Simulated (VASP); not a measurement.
# BeZnSe2 (R3m) in VASP: single point with PBE

Aim: the single point of BeZnSe2 with PBE.

Program: VASP 6.6.1. These are calculated values, not measurements. Logs are shortened: lines on timing, memory, paths and dates and some standing lists are left out, and cuts for length are marked.

## Step 1: The cell of the first run

The structure is trigonal, space group R3m (No. 160). Conventional cell: a = 3.830 Å, b = 3.830 Å, c = 18.845 Å, α = 90.00°, β = 90.00°, γ = 120.00°. Be (site symmetry 3m) has 4 Se at 2.22 to 2.32 Å within 2.9 Å. Zn (site symmetry 3m) has 4 Se at 2.40 to 2.44 Å within 3.2 Å. Within 3.1 Å of Se (site symmetry 3m) lie 3 Be at 2.32 Å and 1 Zn at 2.44 Å. Se (site symmetry 3m) has 1 Be at 2.22 Å and 3 Zn at 2.40 Å within 2.9 Å.

## Step 2: Single point, PBE, non-collinear spin, zero start, spin-orbit coupling

Input file INCAR:

```
PREC = Accurate
ENCUT = 600
EDIFF = 1E-6
ISMEAR = 0
SIGMA = 0.01
LREAL = False
LASPH = True
NELM = 200
ALGO = Normal
ISIF = 2
LWAVE = False
LCHARG = False
MAGMOM = 0 0 0 0 0 0 0 0 0 0 0 0
LORBIT = 11
LSORBIT = True
GGA_COMPAT = False
LORBMOM = True
GGA = PE
NBANDS = 40
```

Input file KPOINTS:

```
regular mesh
0
Gamma
  8 8 8
```

Input file POSCAR:

```
BeZnSe2
1.0
    1.9151172173      1.1056934410      6.2815836748
   -1.9151172173      1.1056934410      6.2815836748
    0.0000000000     -2.2113868818      6.2815836748
Be Zn Se
1 1 2
Direct
    0.9997424208     -0.0002575792     -0.0002575792
    0.4988192233      0.4988192233      0.4988192233
    0.3695082265      0.3695082265      0.3695082265
    0.8819301294      0.8819301294      0.8819301294
```

Potentials or basis: VASP PAW PBE potentials, release 64 (Be, Zn, Se).

On the command line:

```console
> cat potpaw_PBE.64/Be/POTCAR potpaw_PBE.64/Zn/POTCAR potpaw_PBE.64/Se/POTCAR > POTCAR
> mpirun -np 1 vasp_ncl > vasp.out
```

OUTCAR:

```text
PREC = Accurate
   ENCUT = 600
   EDIFF = 1E-6
   ISMEAR = 0
   LREAL = False
   LASPH = True
   NELM = 200
   ISIF = 2
   LORBIT = 11
   LSORBIT = True
   GGA = PE

 ion  position               nearest neighbor table
   1  1.000  1.000  1.000-   4 2.22   3 2.32   3 2.32   3 2.32
   2  0.499  0.499  0.499-   4 2.40   4 2.40   4 2.40   3 2.44
   3  0.370  0.370  0.370-   1 2.32   1 2.32   1 2.32   2 2.44
   4  0.882  0.882  0.882-   1 2.22   2 2.40   2 2.40   2 2.40

  LATTYP: Found a trigonal (rhomboedric) cell.
 ALAT       =     6.6594688531
 COS(alpha) =     0.8345977043

  Lattice vectors:

 A1 = (   1.9151172173,   1.1056934410,   6.2815836748)
 A2 = (  -1.9151172173,   1.1056934410,   6.2815836748)
 A3 = (   0.0000000000,  -2.2113868818,   6.2815836748)

Analysis of symmetry for initial positions (statically):
=====================================================================
 Subroutine PRICEL returns:
 Original cell was already a primitive cell.

 Routine SETGRP: Setting up the symmetry group for a
 trigonal (rhombohedral) supercell.

 Subroutine GETGRP returns: Found  6 space group operations
 (whereof  6 operations were pure point group operations)
 out of a pool of 12 trial point group operations.

The static configuration has the point symmetry C_3v.

Analysis of symmetry for dynamics (positions and initial velocities):
=====================================================================
 Subroutine PRICEL returns:
 Original cell was already a primitive cell.

 Routine SETGRP: Setting up the symmetry group for a
 trigonal (rhombohedral) supercell.

 Subroutine GETGRP returns: Found  6 space group operations
 (whereof  6 operations were pure point group operations)
 out of a pool of 12 trial point group operations.

The dynamic configuration has the point symmetry C_3v.

Analysis of structural, dynamic, and magnetic symmetry:
=====================================================================
 Subroutine PRICEL returns:
 Original cell was already a primitive cell.

 Routine SETGRP: Setting up the symmetry group for a
 trigonal (rhombohedral) supercell.

 Subroutine GETGRP returns: Found  6 space group operations
 (whereof  6 operations were pure point group operations)
[... 1175 lines left out ...]
      0.00000      0.00000      9.40012         0.000000     -0.000000     -0.030887
      0.00000      0.00000      6.96329         0.000000     -0.000000     -0.157172
      0.00000      0.00000     16.61975         0.000000      0.000000      0.168075
 -----------------------------------------------------------------------------------
    total drift:                                0.000000      0.000000      0.000525

  FREE ENERGIE OF THE ION-ELECTRON SYSTEM (eV)
  ---------------------------------------------------
  free  energy   TOTEN  =       -14.7297590767 eV

  energy  without entropy=      -14.7297590767  energy(sigma->0) =      -14.72975908

 orbital moment (x)

 # of ion     p       d       tot
 ----------------------------------------
  1         0.000   0.000   0.000
  2         0.000   0.000   0.000
  3         0.000   0.000   0.000
  4        -0.000  -0.000  -0.000
 ----------------------------------------
            0.000   0.000   0.000

 orbital moment (y)

 # of ion     p       d       tot
 ----------------------------------------
  1         0.000   0.000   0.000
  2        -0.000  -0.000  -0.000
  3         0.000   0.000   0.000
  4         0.000  -0.000  -0.000
 ----------------------------------------
           -0.000  -0.000  -0.000

 orbital moment (z)

 # of ion     p       d       tot
 ----------------------------------------
  1        -0.000   0.000  -0.000
  2         0.000   0.000   0.000
  3         0.000  -0.000  -0.000
  4         0.000   0.000   0.000
 ----------------------------------------
           -0.000  -0.000  -0.000

 Spin-Orbit-Coupling matrix elements

 Ion:    1  E_soc:     -0.0000051
 l=   1
     0.0000000    -0.0000009    -0.0000008
    -0.0000009     0.0000000    -0.0000009
    -0.0000008    -0.0000009     0.0000000
 l=   2
     0.0000000     0.0000000     0.0000000     0.0000000     0.0000000
     0.0000000     0.0000000     0.0000000     0.0000000     0.0000000
     0.0000000     0.0000000     0.0000000     0.0000000     0.0000000
     0.0000000     0.0000000     0.0000000     0.0000000     0.0000000
     0.0000000     0.0000000     0.0000000     0.0000000     0.0000000
 l=   3
     0.0000000     0.0000000     0.0000000     0.0000000     0.0000000     0.0000000     0.0000000
     0.0000000     0.0000000     0.0000000     0.0000000     0.0000000     0.0000000     0.0000000
     0.0000000     0.0000000     0.0000000     0.0000000     0.0000000     0.0000000     0.0000000
     0.0000000     0.0000000     0.0000000     0.0000000     0.0000000     0.0000000     0.0000000
[... 49 lines left out ...]
 l=   2
     0.0000000    -0.0000012     0.0000000    -0.0000012    -0.0000082
    -0.0000012     0.0000000    -0.0000065    -0.0000003    -0.0000012
     0.0000000    -0.0000065     0.0000000    -0.0000065     0.0000000
    -0.0000012    -0.0000003    -0.0000065     0.0000000    -0.0000012
    -0.0000082    -0.0000012     0.0000000    -0.0000012     0.0000000
 l=   3
     0.0000000     0.0000000     0.0000000     0.0000000     0.0000000     0.0000000     0.0000000
     0.0000000     0.0000000     0.0000000     0.0000000     0.0000000     0.0000000     0.0000000
     0.0000000     0.0000000     0.0000000     0.0000000     0.0000000     0.0000000     0.0000000
     0.0000000     0.0000000     0.0000000     0.0000000     0.0000000     0.0000000     0.0000000
     0.0000000     0.0000000     0.0000000     0.0000000     0.0000000     0.0000000     0.0000000
     0.0000000     0.0000000     0.0000000     0.0000000     0.0000000     0.0000000     0.0000000
     0.0000000     0.0000000     0.0000000     0.0000000     0.0000000     0.0000000     0.0000000

 total charge

# of ion       s       p       d       tot
------------------------------------------
    1        0.359   0.531   0.000   0.890
    2        0.548   0.497   9.790  10.835
    3        1.428   2.451   0.026   3.906
    4        1.432   2.487   0.036   3.955
--------------------------------------------------
tot          3.767   5.966   9.852  19.585

 magnetization (x)

# of ion       s       p       d       tot
------------------------------------------
    1        0.000  -0.000   0.000   0.000
    2        0.000   0.000  -0.000  -0.000
    3        0.000   0.000  -0.000   0.000
    4        0.000   0.000   0.000   0.000
--------------------------------------------------
tot          0.000  -0.000  -0.000  -0.000

 magnetization (y)

# of ion       s       p       d       tot
------------------------------------------
    1        0.000  -0.000   0.000  -0.000
    2        0.000   0.000   0.000   0.000
    3        0.000   0.000   0.000   0.000
    4        0.000   0.000   0.000   0.000
--------------------------------------------------
tot          0.000  -0.000   0.000  -0.000

 magnetization (z)

# of ion       s       p       d       tot
------------------------------------------
    1        0.000   0.000   0.000   0.000
    2        0.000   0.000   0.000   0.000
    3        0.000   0.000   0.000   0.000
    4        0.000   0.000   0.000   0.000
--------------------------------------------------
tot          0.000   0.000   0.000   0.000
```

OSZICAR:

```text
N       E                     dE             d eps       ncg     rms          rms(c)
DAV:   1     0.195036594957E+03    0.19504E+03   -0.12061E+04  9600   0.147E+03
DAV:   2     0.102769075900E+02   -0.18476E+03   -0.17282E+03  9624   0.341E+02
DAV:   3    -0.143204027246E+02   -0.24597E+02   -0.24097E+02 11288   0.121E+02
DAV:   4    -0.151894189618E+02   -0.86902E+00   -0.86527E+00 11896   0.226E+01
DAV:   5    -0.151968450262E+02   -0.74261E-02   -0.74241E-02 11280   0.211E+00    0.605E+00
DAV:   6    -0.147572428799E+02    0.43960E+00   -0.82276E-01 13904   0.349E+01    0.451E+00
DAV:   7    -0.147272895357E+02    0.29953E-01   -0.56993E-01 11264   0.500E+00    0.186E+00
DAV:   8    -0.147284137547E+02   -0.11242E-02   -0.16589E-02 11528   0.147E+00    0.665E-01
DAV:   9    -0.147291580509E+02   -0.74430E-03   -0.46695E-03 13192   0.878E-01    0.290E-01
DAV:  10    -0.147295602852E+02   -0.40223E-03   -0.64436E-04 10568   0.189E-01    0.748E-02
DAV:  11    -0.147297150604E+02   -0.15478E-03   -0.23397E-04 12512   0.305E-01    0.266E-02
DAV:  12    -0.147297539899E+02   -0.38929E-04   -0.12450E-04 11008   0.149E-01    0.148E-02
DAV:  13    -0.147297560380E+02   -0.20481E-05   -0.11490E-05 11800   0.291E-02    0.113E-02
DAV:  14    -0.147297586282E+02   -0.25901E-05   -0.63392E-06 11304   0.211E-02    0.317E-03
DAV:  15    -0.147297590767E+02   -0.44850E-06   -0.18871E-06 11552   0.110E-02
   1 F= -.14729759E+02 E0= -.14729759E+02  d E =-.253177E-22  mag=     0.0000     0.0000     0.0000
```

Run time: 1.6 h. Hardware: 1 thread of Intel Xeon 8259CL, shared host; peak memory 1.4 GiB.

What came out:

```yaml
Free_energy: -14.7298 eV
Pressure: 1.8 GPa
Largest_force: 0.168 eV/Å
Net_moment: 0.00 μB per cell
Valence_electrons_inside_the_program's_atomic_spheres: Be 0.89; Zn 10.84; Se 3.91, 3.96
```

Forces in eV/Å, atoms in the order of the input:
```
Be   0.000  0.000  0.020
Zn   0.000  0.000 -0.031
Se   0.000  0.000 -0.157
Se   0.000  0.000  0.168
```

Moments on the atoms (μB; x, y, z):
```
Be  0.00 0.00 0.00
Zn  0.00 0.00 0.00
Se  0.00 0.00 0.00
Se  0.00 0.00 0.00
```
